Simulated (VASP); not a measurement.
The system is In2SbN3.

```
In Sb N
1.0
     4.30873    0.00000    0.00000
     0.00000    4.30873    0.00000
     0.00000    0.00000    6.22322
In Sb N
2 1 3
Direct
  0.00000 0.00000 0.21456
  0.00000 0.00000 0.78544
  0.50000 0.50000 0.50000
  0.00000 0.00000 0.50000
  0.00000 0.50000 0.50000
  0.50000 0.00000 0.50000
```

The cell was generated, and may not be a known phase.

- Program: VASP 6.6.1
- Task: relaxation of cell and atoms
- Functional: PBE
- Potentials or basis: VASP PAW PBE potentials, release 64 (In_d, Sb, N)
- Cutoff: 600 eV
- k mesh: 3 × 3 × 2
- Occupations: gaussian, width 0.15 eV
- Spin: no spin polarisation

At the start: pressure 20.5 GPa; volume 19.26 Å³/atom.

Problem. Where does the relaxation end?

Solution. Over 14 steps the energy falls by 499.4 meV/atom and the volume is 24.60 Å³/atom (+27.7 %); space group P4/mmm (No. 123, to 0.1 Å) before and after.

The path:
```csv
step,energy change (eV),largest force (eV/Å),pressure (GPa),volume (Å³)
1,0.0000,7.3711,20.55,115.54
2,-0.2922,5.1188,-5.56,160.27
3,-2.1249,2.4976,0.23,132.84
4,-2.1411,2.3137,0.73,131.87
5,-2.1507,2.0607,1.43,130.64
6,-2.4813,0.6528,-0.58,135.97
7,-2.5239,0.5958,-0.31,137.29
8,-2.6572,0.4078,-0.17,139.90
9,-2.8929,0.1592,0.02,144.94
10,-2.9229,0.2816,-1.51,154.35
11,-2.9916,0.1501,-0.72,149.98
12,-2.9911,0.1409,-0.65,149.62
13,-2.9946,0.0840,0.44,146.50
14,-2.9962,0.0032,0.04,147.59
```

Final structure:
```yaml
crystal:
  lattice:
    - [4.23631, 0.00000, 0.00000]
    - [0.00000, 4.23631, 0.00000]
    - [0.00000, 0.00000, 8.22378]
  atoms:
    - { symbol: In, position: [0.00000, 0.00000, 0.22439] }
    - { symbol: In, position: [0.00000, 0.00000, 0.77561] }
    - { symbol: Sb, position: [0.50000, 0.50000, 0.50000] }
    - { symbol: N, position: [0.00000, 0.00000, 0.50000] }
    - { symbol: N, position: [0.00000, 0.50000, 0.50000] }
    - { symbol: N, position: [0.50000, 0.00000, 0.50000] }
```

Caveat: the k points lie up to 0.49 Å⁻¹ apart in the final cell; the volume moved by over 15 % at a fixed basis, so the end points are rough.

Run time: the PBE cell relaxation behind this (6 atoms in its input) took 6.8 min of wall time on one MPI rank of Intel Xeon 8481C. Command: `mpirun -np 1 vasp_std > vasp.out`. The host was shared with other jobs.
